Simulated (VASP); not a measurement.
Input of a VASP 6.6.1 run:

File INCAR:

```
  PREC = Accurate
  ENCUT = 400
  EDIFF = 1E-6
  ISMEAR = -1
  SIGMA = 0.0816
  LREAL = F
  LASPH = T
  NELM = 120
  ALGO = Normal
  ISIF = 2
  LWAVE = F
  LCHARG = F
  GGA = PS
  NBANDS = 18
  GGA_COMPAT = F
```

KPOINTS

```
regular mesh
0
Gamma
  8 8 5
```

POSCAR

```
YZr
1.0
    3.6077462290      0.0000000000      0.0000000000
   -1.8038731145      3.1243998848      0.0000000000
    0.0000000000      0.0000000000      5.8445488911
Zr Y
1 1
Direct
    0.3333333330      0.6666666670      0.2500000000
    0.6666666670      0.3333333330      0.7500000000
```

Potentials or basis: VASP PAW PBE potentials, release 64 (Zr_sv, Y_sv).

Run with:

```bash
$ cat potpaw_PBE.64/Zr_sv/POTCAR potpaw_PBE.64/Y_sv/POTCAR > POTCAR
$ mpirun -np 1 vasp_std > vasp.out
```

**Question.** What does it give for the pressure?

**Answer.** -10.5 GPa.

**Question.** What does it give for the band gap on the k mesh?

**Answer.** Zero (an odd number of electrons rules out a gap without spin polarisation).

Stress tensor (GPa, compression positive):
```
 -9.91   0.00   0.00
  0.00  -9.91   0.00
  0.00   0.00 -11.70
```

Caveat: the cell stands under tension; the PAW data sets were made with another functional, which shifts forces and pressure a little.

Cost: the PBEsol single point behind this (2 atoms in its input) took 12 s on one MPI rank of Intel Xeon 8481C. The host was shared with other jobs, which can slow a run.
